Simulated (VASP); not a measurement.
# P (Pm-3m) in VASP: notebook, part 2 of 2

VASP 6.6.1.

### 3 Elastic constants, PBE+D3(BJ)

This run uses another cell than the first one, of 13.68 Å³/atom.

File INCAR:

```
ALGO = Normal ; EDIFF = 1E-8
ENCUT = 600 ; GGA = PE
IBRION = 6 ; ISIF = 3
ISMEAR = -1 ; IVDW = 12
LASPH = T ; LCHARG = F
LREAL = F ; LWAVE = F
NBANDS = 8 ; NELM = 60
NFREE = 2 ; NSW = 1
POTIM = 0.015 ; PREC = Accurate
SIGMA = 0.15
```

File KPOINTS:

```
k-points
0
Gamma
  20 20 20
```

File POSCAR:

```
P
1.0
    2.3917377870      0.0000000000      0.0000000000
    0.0000000000      2.3917377870      0.0000000000
    0.0000000000      0.0000000000      2.3917392430
P
1
Direct
    0.0000000000      0.0000000000      0.0000000000
```

Potentials or basis: VASP PAW PBE potentials, release 64 (P).

Launch:

```console
> cat potpaw_PBE.64/P/POTCAR > POTCAR
> mpirun -np 1 vasp_std > vasp.out
```

OUTCAR:

```text
EDIFF = 1E-8
   ENCUT = 600
   GGA = PE
   IBRION = 6
   ISIF = 3
   ISMEAR = -1
   IVDW = 12
   LASPH = T
   LREAL = F
   NELM = 60
   NFREE = 2
   NSW = 1
   POTIM = 0.015
   PREC = Accurate
 IVDW          = 12

 ion  position               nearest neighbor table
   1  0.000  0.000  0.000-

  LATTYP: Found a simple cubic cell.
 ALAT       =     2.3917377870

  Lattice vectors:

 A1 = (   2.3917377870,   0.0000000000,   0.0000000000)
 A2 = (   0.0000000000,   2.3917377870,   0.0000000000)
 A3 = (   0.0000000000,   0.0000000000,   2.3917392430)

Analysis of symmetry for initial positions (statically):
=====================================================================
 Subroutine PRICEL returns:
 Original cell was already a primitive cell.

 Routine SETGRP: Setting up the symmetry group for a
 simple cubic supercell.

 Subroutine GETGRP returns: Found 48 space group operations
 (whereof 48 operations were pure point group operations)
 out of a pool of 48 trial point group operations.

The static configuration has the point symmetry O_h .

Analysis of symmetry for dynamics (positions and initial velocities):
=====================================================================
 Subroutine PRICEL returns:
 Original cell was already a primitive cell.

 Routine SETGRP: Setting up the symmetry group for a
 simple cubic supercell.

 Subroutine GETGRP returns: Found 48 space group operations
 (whereof 48 operations were pure point group operations)
 out of a pool of 48 trial point group operations.

The dynamic configuration has the point symmetry O_h .

 Subroutine INISYM returns: Found 48 space group operations
 (whereof 48 operations are pure point group operations),
 and found     1 'primitive' translations

----------------------------------------------------------------------------------------

                                     Primitive cell

  volume of cell :      13.6817

  direct lattice vectors                    reciprocal lattice vectors
     2.391737787  0.000000000  0.000000000     0.418106034  0.000000000  0.000000000
     0.000000000  2.391737787  0.000000000     0.000000000  0.418106034  0.000000000
     0.000000000  0.000000000  2.391739243     0.000000000  0.000000000  0.418105779

  length of vectors
     2.391737787  2.391737787  2.391739243     0.418106034  0.418106034  0.418105779

  position of ions in fractional coordinates (direct lattice)
     0.000000000  0.000000000  0.000000000

  ion indices of the primitive-cell ions
   primitive index   ion index
                 1           1

----------------------------------------------------------------------------------------

 KPOINTS: k-points

Automatic generation of k-mesh.
[... 113 lines left out ...]
  free energy    TOTEN  =        -5.25924222 eV

  energy without entropy =       -5.23524826  energy(sigma->0) =       -5.24724524

------------------------ aborting loop because EDIFF is reached ----------------------------------------

 Edisp (eV)   -0.51649

 E8    (eV) :    -0.1951
[... 102 lines left out ...]
  FREE ENERGIE OF THE ION-ELECTRON SYSTEM (eV)
  ---------------------------------------------------
  free  energy   TOTEN  =        -5.7694117946 eV

  energy  without entropy=       -5.7459445431  energy(sigma->0) =       -5.75767817

[... ionic steps 4 to 12 ...]

--------------------------------------- Ionic step       13  -------------------------------------------

 number of electron       5.0000000 magnetization

------------------------ aborting loop because EDIFF is reached ----------------------------------------
[... 73 lines left out ...]
--------------------------------------- Ionic step       15  -------------------------------------------

 number of electron       5.0000000 magnetization

 Free energy of the ion-electron system (eV)
  ---------------------------------------------------
  ext. energy  EPLUGINS =         0.00000000
  ---------------------------------------------------
  free energy    TOTEN  =        -5.25924207 eV

  energy without entropy =       -5.23524811  energy(sigma->0) =       -5.24724509

 E-fermi :  10.6644     XC(G=0): -11.5547

 val. band max:       10.6602382444   @ k =   0.2500   0.2000   0.0500
 cond. band min:      10.6644363727   @ k =   0.1500   0.1500   0.0000
 fundamental gap:      0.0041981282
 Fermi energy:        10.6643939800

 k-point     1 :       0.0000    0.0000    0.0000
  band No.  band energies     occupation
      1      -6.5978      2.00000
      2      15.9224      0.00000
      3      15.9224      0.00000
      4      15.9224      0.00000
      5      17.2676      0.00000
      6      17.2676      0.00000
      7      25.5999      0.00000
      8      35.8237      0.00000
[... 243 lines left out ...]
 k-point    24 :       0.2000    0.1000    0.0000
  band No.  band energies     occupation
      1      -5.4064      2.00000
      2       9.1737      1.99990
      3      13.6693      0.00000
      4      16.8590      0.00000
      5      19.9805      0.00000
      6      24.1383      0.00000
      7      28.1213      0.00000
      8      30.4083      0.00000

 [... further k-points ...]

------------------------ aborting loop because EDIFF is reached ----------------------------------------

 Edisp (eV)   -0.51649

 E8    (eV) :    -0.1951
[... 24 lines left out ...]
  FREE ENERGIE OF THE ION-ELECTRON SYSTEM (eV)
  ---------------------------------------------------
  free  energy   TOTEN  =        -5.7757320354 eV

  energy  without entropy=       -5.7517380697  energy(sigma->0) =       -5.76373505

 INTERNAL STRAIN TENSORS FROM STRAINED CELLS
 ============================================

 INTERNAL STRAIN TENSOR FOR ION    1 for displacements in x,y,z  (eV/Angst):
          X           Y           Z          XY          YZ          ZX
  --------------------------------------------------------------------------------
  x     0.00000     0.00000     0.00000     0.00000     0.00000     0.00000
  y     0.00000     0.00000     0.00000     0.00000     0.00000     0.00000
  z     0.00000     0.00000     0.00000     0.00000     0.00000     0.00000

 INTERNAL STRAIN TENSORS FROM DISPLACED ATOMS
 ============================================

 INTERNAL STRAIN TENSOR FOR ION    1 for displacements in x,y,z  (eV/Angst):
          X           Y           Z          XY          YZ          ZX
  --------------------------------------------------------------------------------
  x     0.00000     0.00000     0.00000     0.00000     0.00000     0.00000
  y     0.00000     0.00000     0.00000     0.00000     0.00000     0.00000
  z     0.00000     0.00000     0.00000     0.00000     0.00000     0.00000

 Eigenvectors and eigenvalues of the dynamical matrix
 ----------------------------------------------------

   1 f  =    0.000000 THz     0.000000 2PiTHz    0.000000 cm-1     0.000000 meV
             X         Y         Z           dx          dy          dz
      0.000000  0.000000  0.000000     1.000000    0.000000    0.000000

   2 f  =    0.000000 THz     0.000000 2PiTHz    0.000000 cm-1     0.000000 meV
             X         Y         Z           dx          dy          dz
      0.000000  0.000000  0.000000     0.000000    1.000000    0.000000

   3 f  =    0.000000 THz     0.000000 2PiTHz    0.000000 cm-1     0.000000 meV
             X         Y         Z           dx          dy          dz
      0.000000  0.000000  0.000000     0.000000    0.000000    1.000000

--------------------------------------------------------------------------------------------------------

 ELASTIC MODULI CONTR FROM IONIC RELAXATION (kBar)
 Direction    XX          YY          ZZ          XY          YZ          ZX
 --------------------------------------------------------------------------------
 XX           0.0000      0.0000      0.0000      0.0000      0.0000      0.0000
 YY           0.0000      0.0000      0.0000      0.0000      0.0000      0.0000
 ZZ           0.0000      0.0000      0.0000      0.0000      0.0000      0.0000
 XY           0.0000      0.0000      0.0000      0.0000      0.0000      0.0000
 YZ           0.0000      0.0000      0.0000      0.0000      0.0000      0.0000
 ZX           0.0000      0.0000      0.0000      0.0000      0.0000      0.0000
 --------------------------------------------------------------------------------

 TOTAL ELASTIC MODULI (kBar)
 Direction    XX          YY          ZZ          XY          YZ          ZX
 --------------------------------------------------------------------------------
 XX        2899.0981    542.8020    542.8027      0.0000     -0.0000     -0.0000
 YY         542.8020   2899.0981    542.8027     -0.0000      0.0000      0.0000
 ZZ         542.8027    542.8027   2899.1051      0.0000      0.0000      0.0000
 XY           0.0000     -0.0000      0.0000    656.5160      0.0000      0.0000
 YZ           0.0000      0.0000      0.0000      0.0000    656.5168      0.0000
 ZX          -0.0000     -0.0000      0.0000      0.0000      0.0000    656.5168
 --------------------------------------------------------------------------------
```

OSZICAR:

```text
N       E                     dE             d eps       ncg     rms          rms(c)
DAV:   1     0.174231269490E+01    0.17423E+01   -0.24010E+03  4720   0.517E+02
DAV:   2    -0.518762631047E+01   -0.69299E+01   -0.65761E+01  6592   0.541E+01
DAV:   3    -0.525943506612E+01   -0.71809E-01   -0.71666E-01  5056   0.607E+00
[... 149 lines left out ...]
DAV:   4    -0.525924103940E+01   -0.85246E-06   -0.16935E-07  5416   0.371E-03    0.826E-04
DAV:   5    -0.525924200880E+01   -0.96940E-06   -0.62650E-08  6440   0.152E-03    0.482E-05
DAV:   6    -0.525924204871E+01   -0.39915E-07   -0.31305E-09  4064   0.449E-04    0.180E-05
DAV:   7    -0.525924207193E+01   -0.23217E-07   -0.76151E-11  3152   0.640E-05    0.227E-06
DAV:   8    -0.525924207365E+01   -0.17226E-08   -0.85742E-12  2528   0.214E-05
  15 F= -.57757320E+01 E0= -.57637351E+01  d E =-.239940E-01
```

Run time: 9.1 min. Hardware: 1 thread of AMD EPYC 9R45 (Zen 5), shared host; peak memory 0.49 GiB.

What came out:

- Elastic constants C11, C12, C44: 293, 57, 66 GPa
- Voigt bulk modulus: 135 GPa
- Dispersion energy per atom: -0.516 eV

Elastic tensor in Voigt notation (GPa, in the Cartesian axes of the cell as first typed):
```
293  57  57   0   0   0
 57 293  57   0   0   0
 57  57 293   0   0   0
  0   0   0  66   0   0
  0   0   0   0  66   0
  0   0   0   0   0  66
```

Clamped-ion elastic tensor (GPa):
```
293  57  57   0   0   0
 57 293  57   0   0   0
 57  57 293   0   0   0
  0   0   0  66   0   0
  0   0   0   0  66   0
  0   0   0   0   0  66
```

Note on the elastic constants: the cell is under a pressure of 2.6 GPa, the mean of the first three numbers on OUTCAR's first "in kB" line. By the convention of its IBRION = 6 tables, VASP leaves the pressure out of the nine constants of the upper-left block (C11, C12, …, C33). The slopes of stress against strain, which give the moduli and decide stability, include it. So 2.6 GPa was added to those nine, and the others, such as C44, are unchanged. That makes C11 293 GPa in place of 290, and the Voigt bulk modulus 135 GPa in place of 133. The table in the OUTCAR excerpt is as VASP printed it.

Caveat: the cell is under stress, which shifts elastic constants.
